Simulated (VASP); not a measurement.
Here is a VASP 6.6.1 calculation.

File POSCAR:

```
Na3SF
1.0
    5.0960672905      0.0000000000      0.0000000000
    0.0000000000      5.0960672905      0.0000000000
    0.0000000000      0.0000000000      5.0960672905
F S Na
1 1 3
Direct
    0.0000000000      0.0000000000      0.0000000000
    0.5000000000      0.5000000000      0.5000000000
    0.5000000000      0.5000000000      0.0000000000
    0.5000000000      0.0000000000      0.5000000000
    0.0000000000      0.5000000000      0.5000000000
```

INCAR.step1

```
ALGO = Normal
EDIFF = 1E-5
ENCUT = 660
GGA = PE
GGA_COMPAT = False
ISMEAR = 0
LASPH = True
LCHARG = False
LREAL = False
LWAVE = True
NBANDS = 25
NELM = 120
PREC = Accurate
SIGMA = 0.01
```

File INCAR.step2:

```
ALGO = Normal
EDIFF = 1E-6
ENCUT = 660
GGA_COMPAT = False
ISIF = 2
ISMEAR = 0
ISTART = 1
LASPH = True
LCHARG = False
LMIXTAU = True
LREAL = False
LWAVE = False
METAGGA = R2SCAN
NBANDS = 25
NELM = 120
PREC = Accurate
SIGMA = 0.01
```

File KPOINTS:

```
k-points
0
Gamma
  4 4 4
```

Potentials or basis: VASP PAW PBE potentials, release 64 (F, S, Na_pv).

The run is started by

```bash
$ cat potpaw_PBE.64/F/POTCAR potpaw_PBE.64/S/POTCAR potpaw_PBE.64/Na_pv/POTCAR > POTCAR
$ cp INCAR.step1 INCAR
$ mpirun -np 1 vasp_std > vasp.out
$ cp INCAR.step2 INCAR
$ mpirun -np 1 vasp_std > vasp.out
```

Task: What does it give for the pressure?

Result: 0.5 GPa.

Task: What does it give for the band gap on the k mesh?

Result: 3.22 eV.

Caveat: the PAW data sets were made with another functional, which shifts forces and pressure a little.

The r2SCAN single point behind this (5 atoms in its input) needed 3.6 min (wall time) on one MPI rank of Intel Xeon (Emerald Rapids). The host was shared, so the time is rough.
